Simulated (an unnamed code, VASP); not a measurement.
# AlN: VASP beside the unnamed code

INCAR

```
SYSTEM = AlN
PREC = Accurate
ENCUT = 600
EDIFF = 1E-7
ISMEAR = 0
SIGMA = 0.02
LREAL = .False.
LASPH = .True.
NELM = 100
ALGO = Normal
ISIF = 3
LWAVE = .False.
LCHARG = .False.
GGA = CA
IBRION = 2
NSW = 100
EDIFFG = -0.002
```

File KPOINTS:

```
Automatic mesh
0
Gamma
  10 10 10
  0 0 0
```

File POSCAR:

```
AlN
1.0
    0.0000000000      2.1839935600      2.1839935600
    2.1839935600      0.0000000000      2.1839935600
    2.1839935600      2.1839935600      0.0000000000
Al N
1 1
Direct
    0.0000000000      0.0000000000      0.0000000000
    0.2500000000      0.2500000000      0.2500000000
```

Input for the unnamed code:

```yaml
crystal:
  lattice:
    - [0.0, 2.18399356, 2.18399356]
    - [2.18399356, 0.0, 2.18399356]
    - [2.18399356, 2.18399356, 0.0]
  atoms:
    - { symbol: Al, position: [0.0, 0.0, 0.0] }
    - { symbol: "N", position: [0.25, 0.25, 0.25] }
basis:
  ecutwfc: 600.0
kpoints:
  mp_grid: { grid: [10, 10, 10] }
hamiltonian:
  xc: lda
  pseudopotentials: { kind: paw, paw: { folder: soft_1 } }
scf:
  occupations: { method: gaussian, width: 0.02 }
output:
  forces: true
  stress: true
  eigenvalues: true
  write_density: true
  write_potential: true
  elf: true
  volumetric_format: npy
relax:
  adjacent_minimum: "off"
  f_tol: 0.002
  max_steps: 80
  cell: { stress_tol: 0.02 }
```

Alike in both runs: task relaxation of cell and atoms; functional LDA; k mesh 10 × 10 × 10; occupations gaussian, width 0.02 eV; no spin polarisation.

```csv
,VASP,unnamed code
version,VASP 6.6.1,unnamed code
potentials or method,"VASP PAW LDA potentials, release 64 (Al, N), cutoff 600 eV","scalar-relativistic, plane waves, PAW"
valence electrons in the cell,8,8
```

The unnamed code gave:

- gap on the k mesh at the Fermi level, each at its own relaxed structure (eV): 3.25
- relaxed volume (Å³/atom): 10.23
- relaxed cell length with the largest relative difference (Å): 3.070

**Question.** Which values does VASP return?

**Answer.** gap on the k mesh at the Fermi level, each at its own relaxed structure (eV): 3.23; relaxed volume (Å³/atom): 10.26; relaxed cell length with the largest relative difference (Å): 3.073.

LDA's correlation is that of Perdew and Zunger in VASP and of Perdew and Wang (1992) in the unnamed code.

Cost of the runs:

- unnamed code: 5.5 s of wall time on 2 threads of an Intel Xeon Platinum 8488C (Sapphire Rapids), started by `dft run input.yaml --threads 2 --pin off --max-ram 6144MiB --backend cpu --events-out ev --progress --plain --runs-dir out`.

Each time is that of a single run on a shared host, so it is rough. The unnamed code's time covers its whole relaxation, of 5 steps. The unnamed code was a development build. These times show the scale of the cost.
